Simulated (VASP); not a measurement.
# Ru2F (P2_1/m) in VASP: single point with PBE

Aim: the single point of Ru2F with PBE.

Program: VASP 6.6.1. These are calculated values, not measurements. Logs are shortened: lines on timing, memory, paths and dates and some standing lists are left out, and cuts for length are marked.

## 1. The cell of the first run

Symmetry: P2_1/m, No. 11, monoclinic system. The conventional cell has a = 4.911 Å, b = 2.679 Å, c = 6.387 Å, α = 90.00°, β = 104.95°, γ = 90.00°. Ru (site symmetry m) has 3 F at 2.21 to 2.33 Å and 5 Ru at 2.28 to 2.68 Å within 2.9 Å. Within 3.0 Å of Ru (site symmetry m) lie 1 F at 2.27 Å and 7 Ru at 2.28 to 2.99 Å. Within 2.9 Å of F (site symmetry m) lie 4 Ru at 2.21 to 2.33 Å and 4 F at 2.59 to 2.68 Å.

## 2. Single point, PBE

Input file INCAR:

```
SYSTEM = Ru2F
PREC = Accurate ; ENCUT = 600
EDIFF = 1E-6 ; ISMEAR = 0
SIGMA = 0.1 ; LREAL = .False.
LASPH = .True. ; NELM = 120
ALGO = Normal ; ISIF = 2
LWAVE = .False. ; LCHARG = .True.
GGA = PE ; LELF = .True.
LVHAR = .True. ; NBANDS = 44
GGA_COMPAT = .False.
```

Input file KPOINTS:

```
Automatic mesh
0
Gamma
  8 14 6
  0 0 0
```

Input file POSCAR:

```
Ru2F
1.0
    4.9107128958      0.0000000000      0.0120804247
    0.0000000000      2.6786744137      0.0000000000
   -1.6626346547      0.0000000000      6.1668381115
Ru F
4 2
Direct
    0.7997534812      0.7500000000      0.9015975110
    0.2191620746      0.2500000000      0.4587676614
    0.2002465188      0.2500000000      0.0984024890
    0.7808379254      0.7500000000      0.5412323386
    0.3969691091      0.2500000000      0.8238815311
    0.6030308909      0.7500000000      0.1761184689
```

Potentials or basis: VASP PAW PBE potentials, release 64 (Ru_pv, F).

The run is started by

```bash
$ cat potpaw_PBE.64/Ru_pv/POTCAR potpaw_PBE.64/F/POTCAR > POTCAR
$ mpirun -np 1 vasp_std > vasp.out
```

OUTCAR:

```text
SYSTEM = Ru2F
   PREC = Accurate
   ENCUT = 600
   EDIFF = 1E-6
   ISMEAR = 0
   LREAL = .False.
   LASPH = .True.
   NELM = 120
   ISIF = 2
   GGA = PE

 ion  position               nearest neighbor table
   1  0.800  0.750  0.902-   6 2.21   4 2.28   5 2.33   5 2.33   3 2.44   3 2.44
   2  0.219  0.250  0.459-   5 2.27   3 2.28   4 2.70   4 2.70   4 2.99   4 2.99
   3  0.200  0.250  0.098-   5 2.21   2 2.28   6 2.33   6 2.33   1 2.44   1 2.44
   4  0.781  0.750  0.541-   6 2.27   1 2.28   2 2.70   2 2.70   2 2.99   2 2.99
   5  0.397  0.250  0.824-   3 2.21   2 2.27   1 2.33   1 2.33
   6  0.603  0.750  0.176-   1 2.21   4 2.27   3 2.33   3 2.33

  LATTYP: Found a simple monoclinic cell.
 ALAT       =     4.9107277548
 B/A-ratio  =     0.5454740208
 C/A-ratio  =     1.3006294958
 COS(beta)  =    -0.2579379241

  Lattice vectors:

 A1 = (   4.9107128958,   0.0000000000,   0.0120804247)
 A2 = (   0.0000000000,   2.6786744137,   0.0000000000)
 A3 = (  -1.6626346547,   0.0000000000,   6.1668381115)

Analysis of symmetry for initial positions (statically):
=====================================================================
 Subroutine PRICEL returns:
 Original cell was already a primitive cell.

 Routine SETGRP: Setting up the symmetry group for a
 simple monoclinic supercell.

 Subroutine GETGRP returns: Found  4 space group operations
 (whereof  2 operations were pure point group operations)
 out of a pool of  4 trial point group operations.

The static configuration has the point symmetry S_2 .
 The point group associated with its full space group is C_2h.

Analysis of symmetry for dynamics (positions and initial velocities):
=====================================================================
 Subroutine PRICEL returns:
 Original cell was already a primitive cell.

 Routine SETGRP: Setting up the symmetry group for a
 simple monoclinic supercell.

 Subroutine GETGRP returns: Found  4 space group operations
 (whereof  2 operations were pure point group operations)
 out of a pool of  4 trial point group operations.

The dynamic configuration has the point symmetry S_2 .
 The point group associated with its full space group is C_2h.

 Subroutine INISYM returns: Found  4 space group operations
 (whereof  2 operations are pure point group operations),
 and found     1 'primitive' translations

----------------------------------------------------------------------------------------

                                     Primitive cell

  volume of cell :      81.1736

  direct lattice vectors                    reciprocal lattice vectors
     4.910712896  0.000000000  0.012080425     0.203501451  0.000000000  0.054865809
     0.000000000  2.678674414  0.000000000     0.000000000  0.373318980  0.000000000
    -1.662634655  0.000000000  6.166838111    -0.000398646  0.000000000  0.162050175

  length of vectors
     4.910727755  2.678674414  6.387037364     0.210767876  0.373318980  0.162050666

  position of ions in fractional coordinates (direct lattice)
     0.799753481  0.750000000  0.901597511
     0.219162075  0.250000000  0.458767661
     0.200246519  0.250000000  0.098402489
     0.780837925  0.750000000  0.541232339
     0.396969109  0.250000000  0.823881531
     0.603030891  0.750000000  0.176118469

  ion indices of the primitive-cell ions
   primitive index   ion index
                 1           1
                 2           2
                 3           3
                 4           4
                 5           5
                 6           6

----------------------------------------------------------------------------------------

 KPOINTS: Automatic mesh

Automatic generation of k-mesh.
 Grid dimensions read from file:
 generate k-points for:    8   14    6

 Generating k-lattice:

  Cartesian coordinates                     Fractional coordinates (reciprocal lattice)
     0.025437681  0.000000000  0.006858226     0.125000000  0.000000000  0.000000000
     0.000000000  0.026665641  0.000000000     0.000000000  0.071428571  0.000000000
    -0.000066441  0.000000000  0.027008363     0.000000000  0.000000000  0.166666667

  Length of vectors
     0.026345984  0.026665641  0.027008444

  Shift w.r.t. Gamma in fractional coordinates (k-lattice)
     0.000000000  0.000000000  0.000000000

 Subroutine IBZKPT returns following result:
 ===========================================

 Found    208 irreducible k-points:

 Following reciprocal coordinates:
            Coordinates               Weight
  0.000000  0.000000  0.000000      1.000000
  0.125000  0.000000  0.000000      2.000000
  0.250000  0.000000  0.000000      2.000000
  0.375000  0.000000  0.000000      2.000000
  0.500000  0.000000  0.000000      1.000000
  0.000000  0.071429  0.000000      2.000000
[... 16 lines left out ...]
  0.250000  0.285714  0.000000      4.000000
  0.375000  0.285714  0.000000      4.000000
 [... further k-points ...]
   k-points           NKPTS =    208   k-points in BZ     NKDIM =    208   number of bands    NBANDS=     44
   number of dos      NEDOS =    301   number of ions     NIONS =      6
   total plane-waves  NPLWV =  51840
   dimension x,y,z NGX =    40 NGY =   24 NGZ =   54
   dimension x,y,z NGXF=    80 NGYF=   48 NGZF=  108
   ions per type =               4   2
   NGX,Y,Z   is equivalent  to a cutoff of  13.54, 14.90, 14.06 a.u.
   NGXF,Y,Z  is equivalent  to a cutoff of  27.08, 29.79, 28.11 a.u.
 SYSTEM =  Ru2F
   PREC   = accura    normal or accurate (medium, high low for compatibility)
   ISTART =      0    job   : 0-new  1-cont  2-samecut
   ICHARG =      2    charge: 1-file 2-atom 10-const
   ISPIN  =      1    spin polarized calculation?
   LNONCOLLINEAR =      F non collinear calculations
   LSORBIT =      F    spin-orbit coupling
   LASPH  =      T    aspherical Exc in radial PAW
   ENCUT  =  600.0 eV  44.10 Ry    6.64 a.u.   9.81  5.35 12.76*2*pi/ulx,y,z
   NELM   =    120;   NELMIN=  2; NELMDL= -5     # of ELM steps
   EDIFF  = 0.1E-05   stopping-criterion for ELM
   LREAL  =      F    real-space projection
   EDIFFG = 0.1E-04   stopping-criterion for IOM
   NSW    =      0    number of steps for IOM
   IBRION =     -1    ionic relax: 0-MD 1-quasi-New 2-CG
   NFREE  =      0    steps in history (QN), initial steepest desc. (CG)
   ISIF   =      2    stress and relaxation
   ISYM   =      2    0-nonsym 1-usesym 2-fastsym
   POTIM  = 0.5000    time-step for ionic-motion
   TEBEG  =    0.0;   TEEND  =   0.0 temperature during run
   PSTRESS=    0.0 pullay stress
   NELECT =      70.0000    total number of electrons
   NUPDOWN=      -1.0000    fix difference up-down
   EMIN   =  10.00;   EMAX   =-10.00  energy-range for DOS
   EFERMI =   0.00;   METHOD = LEGACY
   ISMEAR =     0;   SIGMA  =   0.10  broadening in eV -4-tet -1-fermi 0-gaus
   EFERMI_NEDOS =   21; number of points for ismear=-14 and -15
   IALGO  =     38    algorithm
   IMIX   =      4    mixing-type and parameters
     AMIX     =   0.40;   BMIX     =  1.00
     AMIX_MAG =   1.60;   BMIX_MAG =  1.00
  volume/ion in A,a.u.               =      13.53        91.30
  Fermi-wavevector in a.u.,A,eV,Ry     =   1.558245  2.944657 33.036697  2.428129
  Thomas-Fermi vector in A             =   2.661778
   LORBIT       =      0    0 simple, 1 ext, 2 COOP (PROOUT), +10 PAW based schemes
   GGA     = PE    functional components
   LHFCALC =     F    Hartree Fock is set to
   AEXX    =    0.0000 exact exchange contribution
   IVDW    =     0    specifies the selected vdW correction
   LEPSILON=     F    determine dielectric tensor
   LRPA    =     F    only Hartree local field effects (RPA)
 non-spin polarized calculation
 Gauss-broadening in eV      SIGMA  =   0.10
  energy-cutoff  :      600.00
  volume of cell :       81.17
 maximum number of plane-waves:      2730
   NGX = 19   NGY = 11   NGZ = 25

 number of electron      69.9999983 magnetization

 Free energy of the ion-electron system (eV)
  ---------------------------------------------------
  ext. energy  EPLUGINS =         0.00000000
  ---------------------------------------------------
  free energy    TOTEN  =       -41.21226299 eV

  energy without entropy =      -41.18745220  energy(sigma->0) =      -41.19985760

 E-fermi :   8.6506     XC(G=0): -12.4751

 val. band max:        8.6451691601   @ k =  -0.3750   0.1429   0.3333
 cond. band min:       8.6507241364   @ k =   0.5000   0.0714   0.1667
 fundamental gap:      0.0055549764
 Fermi energy:         8.6505961299

 k-point     1 :       0.0000    0.0000    0.0000
  band No.  band energies     occupation
      1     -35.2045      2.00000
      2     -35.0786      2.00000
      3     -34.8223      2.00000
      4     -34.2722      2.00000
      5     -34.2451      2.00000
      6     -34.2339      2.00000
[... 36 lines left out ...]
     43      12.1056      0.00000
     44      12.8340      0.00000

 k-point     2 :       0.1250    0.0000    0.0000
  band No.  band energies     occupation
      1     -35.2062      2.00000
      2     -35.0778      2.00000
      3     -34.8197      2.00000
      4     -34.2719      2.00000
      5     -34.2492      2.00000
      6     -34.2179      2.00000
[... 36 lines left out ...]
     43      11.8538      0.00000
     44      12.7874      0.00000

 k-point     3 :       0.2500    0.0000    0.0000
  band No.  band energies     occupation
      1     -35.2102      2.00000
      2     -35.0761      2.00000
      3     -34.8135      2.00000
      4     -34.2714      2.00000
      5     -34.2535      2.00000
      6     -34.1808      2.00000
[... 976 lines left out ...]
     43      13.9308      0.00000
     44      15.1556      0.00000

 k-point    24 :       0.3750    0.2857    0.0000
  band No.  band energies     occupation
      1     -35.1347      2.00000
      2     -35.0391      2.00000
      3     -34.7880      2.00000
      4     -34.7098      2.00000
      5     -34.2859      2.00000
      6     -34.1944      2.00000
[... 36 lines left out ...]
     43      13.7634      0.00000
     44      15.3103      0.00000

 [... further k-points ...]

------------------------ aborting loop because EDIFF is reached ----------------------------------------

  FORCE on cell =-STRESS in cart. coord.  units (eV):
  Direction    XX          YY          ZZ          XY          YZ          ZX
  --------------------------------------------------------------------------------------
  -------------------------------------------------------------------------------------
  Total       -0.0903714     -0.1172108      0.2619940      0.0000000      0.0000000     -0.0780060
  in kB       -1.7837196     -2.3134670      5.1711487      0.0000000      0.0000000     -1.5396565
  external PRESSURE =       0.3579873 kB  Pullay stress =       0.0000000 kB

 VOLUME and BASIS-vectors are now :
 -----------------------------------------------------------------------------
  energy-cutoff  :      600.00
  volume of cell :       81.17
      direct lattice vectors                 reciprocal lattice vectors
     4.910712896  0.000000000  0.012080425     0.203501451  0.000000000  0.054865809
     0.000000000  2.678674414  0.000000000     0.000000000  0.373318980  0.000000000
    -1.662634655  0.000000000  6.166838111    -0.000398646  0.000000000  0.162050175

 POSITION                                       TOTAL-FORCE (eV/Angst)
 -----------------------------------------------------------------------------------
      2.42833      2.00901      5.56967        -0.024473     -0.000000      0.072426
      0.31348      0.66967      2.83179        -0.019931      0.000000      0.087576
      0.81975      0.66967      0.60925         0.024473     -0.000000     -0.072426
      2.93460      2.00901      3.34713         0.019931     -0.000000     -0.087576
      0.57959      0.66967      5.08554         0.003900     -0.000000     -0.008010
      2.66849      2.00901      1.09338        -0.003900     -0.000000      0.008010
 -----------------------------------------------------------------------------------
    total drift:                               -0.000000      0.000000     -0.000000

  FREE ENERGIE OF THE ION-ELECTRON SYSTEM (eV)
  ---------------------------------------------------
  free  energy   TOTEN  =       -41.2122629924 eV

  energy  without entropy=      -41.1874522040  energy(sigma->0) =      -41.19985760
```

It took 14 min on 1 thread of Oxide Virtual Turin-like, shared host; peak memory 0.68 GiB.

What came out:

```yaml
Free_energy: -41.2123 eV
Pressure: 0.0 GPa
Largest_force: 0.090 eV/Å
Band_gap_on_the_k_mesh: zero (bands 35 and 36 overlap by 1.66 eV)
```

Forces in eV/Å, atoms in the order of the input:
```
Ru  -0.024  0.000  0.072
Ru  -0.020  0.000  0.088
Ru   0.024  0.000 -0.072
Ru   0.020  0.000 -0.088
F    0.004  0.000 -0.008
F   -0.004  0.000  0.008
```
